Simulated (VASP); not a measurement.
# WSe (Fm-3m) in VASP: single point with r2SCAN

Aim: the single point of WSe with r2SCAN.

Everything below comes from runs of VASP 6.6.1. Logs are shortened: lines on timing, memory, paths and dates and some standing lists are left out, and cuts for length are marked.

### 1 The cell of the first run

Symmetry: Fm-3m, No. 225, cubic system. Conventional cell: a = 5.570 Å, b = 5.570 Å, c = 5.570 Å, α = 90.00°, β = 90.00°, γ = 90.00°. W (site symmetry m-3m) has 6 Se at 2.79 Å within 3.7 Å. Se (site symmetry m-3m) has 6 W at 2.79 Å within 3.7 Å.

### 2 Single point, r2SCAN

File POSCAR:

```
WSe
1.0
    0.0000000000      2.7851490000      2.7851490000
    2.7851490000      0.0000000000      2.7851490000
    2.7851490000      2.7851490000      0.0000000000
W Se
1 1
Direct
    0.0000000000      0.0000000000      0.0000000000
    0.5000000000      0.5000000000      0.5000000000
```

File INCAR.step1:

```
SYSTEM = WSe
  ALGO = Normal
  EDIFF = 1E-5
  ENCUT = 550
  GGA = PE
  GGA_COMPAT = .FALSE.
  ISMEAR = -1
  LASPH = .TRUE.
  LCHARG = .FALSE.
  LREAL = .FALSE.
  LWAVE = .TRUE.
  NBANDS = 17
  NELM = 120
  PREC = Accurate
  SIGMA = 0.0428
```

File INCAR.step2:

```
SYSTEM = WSe
  ALGO = Normal
  EDIFF = 1E-6
  ENCUT = 550
  GGA_COMPAT = .FALSE.
  ISIF = 2
  ISMEAR = -1
  ISTART = 1
  LASPH = .TRUE.
  LCHARG = .FALSE.
  LMIXTAU = .TRUE.
  LREAL = .FALSE.
  LWAVE = .FALSE.
  METAGGA = R2SCAN
  NBANDS = 17
  NELM = 120
  PREC = Accurate
  SIGMA = 0.0428
```

File KPOINTS:

```
k-points
0
G
  10 10 10
  0 0 0
```

Potentials or basis: VASP PAW PBE potentials, release 64 (W_sv, Se).

Launch:

```console
$ cat potpaw_PBE.64/W_sv/POTCAR potpaw_PBE.64/Se/POTCAR > POTCAR
$ cp INCAR.step1 INCAR
$ mpirun -np 1 vasp_std > vasp.out
$ cp INCAR.step2 INCAR
$ mpirun -np 1 vasp_std > vasp.out
```

OUTCAR:

```text
SYSTEM = WSe
   EDIFF = 1E-6
   ENCUT = 550
   ISIF = 2
   ISMEAR = -1
   ISTART = 1
   LASPH = .TRUE.
   LREAL = .FALSE.
   METAGGA = R2SCAN
   NELM = 120
   PREC = Accurate

 ion  position               nearest neighbor table
   1  0.000  0.000  0.000-   2 2.79   2 2.79   2 2.79   2 2.79   2 2.79   2 2.79
   2  0.500  0.500  0.500-   1 2.79   1 2.79   1 2.79   1 2.79   1 2.79   1 2.79

  LATTYP: Found a face centered cubic cell.
 ALAT       =     5.5702980000

  Lattice vectors:

 A1 = (   0.0000000000,   2.7851490000,   2.7851490000)
 A2 = (   2.7851490000,   0.0000000000,   2.7851490000)
 A3 = (   2.7851490000,   2.7851490000,   0.0000000000)

Analysis of symmetry for initial positions (statically):
=====================================================================
 Subroutine PRICEL returns:
 Original cell was already a primitive cell.

 Routine SETGRP: Setting up the symmetry group for a
 face centered cubic supercell.

 Subroutine GETGRP returns: Found 48 space group operations
 (whereof 48 operations were pure point group operations)
 out of a pool of 48 trial point group operations.

The static configuration has the point symmetry O_h .

Analysis of symmetry for dynamics (positions and initial velocities):
=====================================================================
 Subroutine PRICEL returns:
 Original cell was already a primitive cell.

 Routine SETGRP: Setting up the symmetry group for a
 face centered cubic supercell.

 Subroutine GETGRP returns: Found 48 space group operations
 (whereof 48 operations were pure point group operations)
 out of a pool of 48 trial point group operations.

The dynamic configuration has the point symmetry O_h .

 Subroutine INISYM returns: Found 48 space group operations
 (whereof 48 operations are pure point group operations),
 and found     1 'primitive' translations

----------------------------------------------------------------------------------------

                                     Primitive cell

  volume of cell :      43.2091

  direct lattice vectors                    reciprocal lattice vectors
     0.000000000  2.785149000  2.785149000    -0.179523609  0.179523609  0.179523609
     2.785149000  0.000000000  2.785149000     0.179523609 -0.179523609  0.179523609
     2.785149000  2.785149000  0.000000000     0.179523609  0.179523609 -0.179523609

  length of vectors
     3.938795489  3.938795489  3.938795489     0.310944012  0.310944012  0.310944012

  position of ions in fractional coordinates (direct lattice)
     0.000000000  0.000000000  0.000000000
     0.500000000  0.500000000  0.500000000

  ion indices of the primitive-cell ions
   primitive index   ion index
                 1           1
                 2           2

----------------------------------------------------------------------------------------

 KPOINTS: k-points

Automatic generation of k-mesh.
 Grid dimensions read from file:
 generate k-points for:   10   10   10

 Generating k-lattice:

  Cartesian coordinates                     Fractional coordinates (reciprocal lattice)
    -0.017952361  0.017952361  0.017952361     0.100000000  0.000000000  0.000000000
     0.017952361 -0.017952361  0.017952361     0.000000000  0.100000000  0.000000000
     0.017952361  0.017952361 -0.017952361     0.000000000  0.000000000  0.100000000

  Length of vectors
     0.031094401  0.031094401  0.031094401

  Shift w.r.t. Gamma in fractional coordinates (k-lattice)
     0.000000000  0.000000000  0.000000000

 Subroutine IBZKPT returns following result:
 ===========================================

 Found     47 irreducible k-points:

 Following reciprocal coordinates:
            Coordinates               Weight
  0.000000  0.000000  0.000000      1.000000
  0.100000  0.000000  0.000000      8.000000
  0.200000  0.000000  0.000000      8.000000
  0.300000  0.000000  0.000000      8.000000
  0.400000  0.000000  0.000000      8.000000
  0.500000  0.000000  0.000000      4.000000
[... 16 lines left out ...]
  0.300000  0.300000  0.000000      6.000000
  0.400000  0.300000  0.000000     24.000000
 [... further k-points ...]
   k-points           NKPTS =     47   k-points in BZ     NKDIM =     47   number of bands    NBANDS=     17
   number of dos      NEDOS =    301   number of ions     NIONS =      2
   total plane-waves  NPLWV =  27000
   dimension x,y,z NGX =    30 NGY =   30 NGZ =   30
   dimension x,y,z NGXF=    60 NGYF=   60 NGZF=   60
   ions per type =               1   1
   NGX,Y,Z   is equivalent  to a cutoff of  12.66, 12.66, 12.66 a.u.
   NGXF,Y,Z  is equivalent  to a cutoff of  25.32, 25.32, 25.32 a.u.
 SYSTEM =  WSe
   PREC   = accura    normal or accurate (medium, high low for compatibility)
   ISTART =      1    job   : 0-new  1-cont  2-samecut
   ICHARG =      0    charge: 1-file 2-atom 10-const
   ISPIN  =      1    spin polarized calculation?
   LNONCOLLINEAR =      F non collinear calculations
   LSORBIT =      F    spin-orbit coupling
   LASPH  =      T    aspherical Exc in radial PAW
   ENCUT  =  550.0 eV  40.42 Ry    6.36 a.u.   7.53  7.53  7.53*2*pi/ulx,y,z
   NELM   =    120;   NELMIN=  2; NELMDL=  0     # of ELM steps
   EDIFF  = 0.1E-05   stopping-criterion for ELM
   LREAL  =      F    real-space projection
[... 7 lines left out ...]
   TEBEG  =    0.0;   TEEND  =   0.0 temperature during run
   PSTRESS=    0.0 pullay stress
   NELECT =      20.0000    total number of electrons
   NUPDOWN=      -1.0000    fix difference up-down
   EMIN   =  10.00;   EMAX   =-10.00  energy-range for DOS
   EFERMI =   0.00;   METHOD = LEGACY
   ISMEAR =    -1;   SIGMA  =   0.04  broadening in eV -4-tet -1-fermi 0-gaus
   EFERMI_NEDOS =   21; number of points for ismear=-14 and -15
   IALGO  =     38    algorithm
   IMIX   =      4    mixing-type and parameters
     AMIX     =   0.40;   BMIX     =  1.00
     AMIX_MAG =   1.60;   BMIX_MAG =  1.00
  volume/ion in A,a.u.               =      21.60       145.79
  Fermi-wavevector in a.u.,A,eV,Ry     =   1.266367  2.393087 21.819479  1.603686
  Thomas-Fermi vector in A             =   2.399572
   LORBIT       =      0    0 simple, 1 ext, 2 COOP (PROOUT), +10 PAW based schemes
   METAGGA = R2SCAN    functional components
   LHFCALC =     F    Hartree Fock is set to
   AEXX    =    0.0000 exact exchange contribution
   IVDW    =     0    specifies the selected vdW correction
   LEPSILON=     F    determine dielectric tensor
   LRPA    =     F    only Hartree local field effects (RPA)
 non-spin polarized calculation
  energy-cutoff  :      550.00
  volume of cell :       43.21
 maximum number of plane-waves:      1295
   NGX = 15   NGY = 15   NGZ = 15

 number of electron      20.0000001 magnetization

 Free energy of the ion-electron system (eV)
  ---------------------------------------------------
  ext. energy  EPLUGINS =         0.00000000
  ---------------------------------------------------
  free energy    TOTEN  =       -62.52475348 eV

  energy without entropy =      -62.49585957  energy(sigma->0) =      -62.51030653

 E-fermi :   6.9926     XC(G=0): -11.6321

 val. band max:        6.9774292727   @ k =  -0.2000   0.2000   0.0000
 cond. band min:       6.9926191695   @ k =   0.2000   0.2000   0.0000
 fundamental gap:      0.0151898969
 Fermi energy:         6.9925771028

 k-point     1 :       0.0000    0.0000    0.0000
  band No.  band energies     occupation
      1     -69.6580      2.00000
      2     -33.1999      2.00000
      3     -33.1999      2.00000
      4     -33.1999      2.00000
      5      -9.0302      2.00000
      6       4.2227      2.00000
[... 9 lines left out ...]
     16      18.6180      0.00000
     17      18.6180      0.00000

 k-point     2 :       0.1000    0.0000    0.0000
  band No.  band energies     occupation
      1     -69.6580      2.00000
      2     -33.2037      2.00000
      3     -33.2003      2.00000
      4     -33.2003      2.00000
      5      -8.9343      2.00000
      6       3.2443      2.00000
[... 9 lines left out ...]
     16      17.5569      0.00000
     17      17.9309      0.00000

 k-point     3 :       0.2000    0.0000    0.0000
  band No.  band energies     occupation
      1     -69.6577      2.00000
      2     -33.2138      2.00000
      3     -33.2013      2.00000
      4     -33.2013      2.00000
      5      -8.6672      2.00000
      6       1.7598      2.00000
[... 9 lines left out ...]
     16      16.4034      0.00000
     17      16.4034      0.00000

 k-point     4 :       0.3000    0.0000    0.0000
  band No.  band energies     occupation
      1     -69.6574      2.00000
      2     -33.2261      2.00000
      3     -33.2026      2.00000
      4     -33.2026      2.00000
      5      -8.2964      2.00000
      6       0.4409      2.00000
[... 9 lines left out ...]
     16      14.7827      0.00000
     17      14.7827      0.00000

 k-point     5 :       0.4000    0.0000    0.0000
  band No.  band energies     occupation
      1     -69.6572      2.00000
      2     -33.2361      2.00000
      3     -33.2037      2.00000
      4     -33.2037      2.00000
      5      -7.9508      2.00000
      6      -0.4875      2.00000
[... 9 lines left out ...]
     16      13.3918      0.00000
     17      14.6142      0.00000

 k-point     6 :       0.5000    0.0000    0.0000
  band No.  band energies     occupation
      1     -69.6571      2.00000
      2     -33.2399      2.00000
      3     -33.2041      2.00000
      4     -33.2041      2.00000
      5      -7.8041      2.00000
      6      -0.8298      2.00000
[... 9 lines left out ...]
     16      12.6572      0.00000
     17      15.1826      0.00000

 k-point     7 :       0.1000    0.1000    0.0000
  band No.  band energies     occupation
      1     -69.6579      2.00000
      2     -33.2033      2.00000
      3     -33.2013      2.00000
      4     -33.2013      2.00000
      5      -8.9055      2.00000
      6       2.7720      2.00000
[... 9 lines left out ...]
     16      17.4299      0.00000
     17      17.4445      0.00000

 k-point     8 :       0.2000    0.1000    0.0000
  band No.  band energies     occupation
      1     -69.6578      2.00000
      2     -33.2108      2.00000
      3     -33.2028      2.00000
      4     -33.2019      2.00000
      5      -8.7046      2.00000
      6       1.7937      2.00000
[... 9 lines left out ...]
     16      15.8432      0.00000
     17      16.5398      0.00000
[... 203 lines left out ...]
      1     -69.6570      2.00000
      2     -33.2339      2.00000
      3     -33.2118      2.00000
      4     -33.2077      2.00000
      5      -7.8786      2.00000
      6      -0.1306      2.00000
[... 9 lines left out ...]
     16      15.0348      0.00000
     17      15.4721      0.00000

 k-point    20 :      -0.4000    0.2000    0.0000
  band No.  band energies     occupation
      1     -69.6570      2.00000
      2     -33.2342      2.00000
      3     -33.2139      2.00000
      4     -33.2062      2.00000
      5      -7.8262      2.00000
      6      -0.2647      2.00000
[... 9 lines left out ...]
     16      14.5091      0.00000
     17      14.9049      0.00000

 k-point    21 :      -0.3000    0.2000    0.0000
  band No.  band energies     occupation
      1     -69.6571      2.00000
      2     -33.2299      2.00000
      3     -33.2139      2.00000
      4     -33.2041      2.00000
      5      -7.9664      2.00000
      6      -0.0614      2.00000
[... 9 lines left out ...]
     16      14.0138      0.00000
     17      14.3380      0.00000

 k-point    22 :      -0.2000    0.2000    0.0000
  band No.  band energies     occupation
      1     -69.6573      2.00000
      2     -33.2238      2.00000
      3     -33.2105      2.00000
      4     -33.2022      2.00000
      5      -8.2265      2.00000
      6       0.4358      2.00000
[... 9 lines left out ...]
     16      14.3964      0.00000
     17      14.5988      0.00000

 k-point    23 :       0.3000    0.3000    0.0000
  band No.  band energies     occupation
      1     -69.6573      2.00000
      2     -33.2228      2.00000
      3     -33.2094      2.00000
      4     -33.2094      2.00000
      5      -8.2617      2.00000
      6       0.5672      2.00000
[... 9 lines left out ...]
     16      16.2445      0.00000
     17      16.3611      0.00000

 k-point    24 :       0.4000    0.3000    0.0000
  band No.  band energies     occupation
      1     -69.6571      2.00000
      2     -33.2281      2.00000
      3     -33.2120      2.00000
      4     -33.2109      2.00000
      5      -8.1005      2.00000
      6       0.4779      2.00000
[... 9 lines left out ...]
     16      16.0875      0.00000
     17      16.5750      0.00000

 [... further k-points ...]
[... 5 lines left out ...]
  --------------------------------------------------------------------------------------
  -------------------------------------------------------------------------------------
  Total       -5.5327136     -5.5327136     -5.5327136      0.0000000      0.0000000     -0.0000000
  in kB     -205.1509236   -205.1509236   -205.1509236      0.0000000      0.0000000     -0.0000000
  external PRESSURE =    -205.1509236 kB  Pullay stress =       0.0000000 kB

 VOLUME and BASIS-vectors are now :
 -----------------------------------------------------------------------------
  energy-cutoff  :      550.00
  volume of cell :       43.21
      direct lattice vectors                 reciprocal lattice vectors
     0.000000000  2.785149000  2.785149000    -0.179523609  0.179523609  0.179523609
     2.785149000  0.000000000  2.785149000     0.179523609 -0.179523609  0.179523609
     2.785149000  2.785149000  0.000000000     0.179523609  0.179523609 -0.179523609

 POSITION                                       TOTAL-FORCE (eV/Angst)
 -----------------------------------------------------------------------------------
      0.00000      0.00000      0.00000        -0.000000      0.000000     -0.000000
      2.78515      2.78515      2.78515         0.000000     -0.000000      0.000000
 -----------------------------------------------------------------------------------
    total drift:                               -0.000000      0.000000      0.000000

  FREE ENERGIE OF THE ION-ELECTRON SYSTEM (eV)
  ---------------------------------------------------
  free  energy   TOTEN  =       -62.5247534846 eV

  energy  without entropy=      -62.4958595750  energy(sigma->0) =      -62.51030653
```

Wall time 2.3 min (1 thread of Intel Xeon 8481C, shared host); peak memory 0.2 GiB.

Results:

```yaml
Free_energy: -62.5248 eV
Pressure: -20.5 GPa
Band_gap_on_the_k_mesh: zero (bands 10 and 11 overlap by 1.97 eV)
```

Caveat: the cell stands under tension; the PAW data sets were made with another functional, which shifts forces and pressure a little; spin-orbit coupling is left out, which moves the levels of the heavy elements.
